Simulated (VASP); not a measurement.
Here is a VASP 6.6.1 calculation.

Contents of INCAR:

```
PREC = Accurate
ENCUT = 600
EDIFF = 1E-6
ISMEAR = 0
SIGMA = 0.05
LREAL = F
LASPH = T
NELM = 120
ALGO = Normal
ISIF = 2
LWAVE = F
LCHARG = F
GGA = PS
NBANDS = 19
GGA_COMPAT = F
```

KPOINTS

```
Automatic mesh
0
Gamma
  8 8 8
```

Contents of POSCAR:

```
ZrO2
1.0
   -0.0691567522      2.5637145243      2.5637145243
    2.5637145243     -0.0691567522      2.5637145243
    2.5637145243      2.5637145243     -0.0691567522
Zr O
1 2
Direct
    0.0000000000      0.0000000000      0.0000000000
    0.2515118272      0.2515118272      0.2515118272
    0.7484881728      0.7484881728      0.7484881728
```

Potentials or basis: VASP PAW PBE potentials, release 64 (Zr_sv, O).

Command:

```bash
$ cat potpaw_PBE.64/Zr_sv/POTCAR potpaw_PBE.64/O/POTCAR > POTCAR
$ mpirun -np 1 vasp_std > vasp.out
```

Q: Predict the largest force.

A: 0.004 eV/Å.

Q: Predict the pressure.

A: -16.3 GPa.

Stress tensor (GPa, compression positive):
```
-16.27   1.41   1.41
  1.41 -16.27   1.41
  1.41   1.41 -16.27
```

Caveat: the PAW data sets were made with another functional, which shifts forces and pressure a little.

Time and hardware: the PBEsol single point behind this (3 atoms in its input) needed 25 s of wall time on one MPI rank of Intel Xeon 6975P-C (Granite Rapids). The host was shared with other jobs.
